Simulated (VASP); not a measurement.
A run of VASP 6.6.1:

The input INCAR:

```
SYSTEM = KNaHCl
PREC = Accurate
ENCUT = 500
EDIFF = 1E-6
ISMEAR = 0
SIGMA = 0.15
LREAL = .FALSE.
LASPH = .TRUE.
NELM = 120
ALGO = Normal
ISIF = 2
LWAVE = .FALSE.
LCHARG = .FALSE.
GGA = PE
NBANDS = 20
GGA_COMPAT = .FALSE.
```

KPOINTS

```
regular mesh
0
G
  4 4 3
  0 0 0
```

POSCAR

```
KNaHCl
1.0
    4.3579522380     -0.0000000028      0.0000000000
   -2.1789761166      3.7740973480      0.0000000000
    0.0000000000      0.0000000000      6.6926989095
K Na H Cl
1 1 1 1
Direct
    0.6666666667      0.3333333333      0.4974867504
    0.0000000000      0.0000000000      0.0909813795
    0.3333333333      0.6666666667      0.3670237361
    0.6666666667      0.3333333333      0.9488081340
```

Potentials or basis: VASP PAW PBE potentials, release 64 (K_sv, Na_pv, H, Cl).

Launch:

```bash
$ cat potpaw_PBE.64/K_sv/POTCAR potpaw_PBE.64/Na_pv/POTCAR potpaw_PBE.64/H/POTCAR potpaw_PBE.64/Cl/POTCAR > POTCAR
$ mpirun -np 1 vasp_std > vasp.out
```

Hardware: 1 thread of Intel Xeon 8259CL, on a shared host.

Problem. How long does it take, and how much memory?

Solution. Run time: 26 s on 1 thread of Intel Xeon 8259CL, with other jobs on the host, peak memory 0.22 GiB. Counts: scf iterations 14, k points 9.
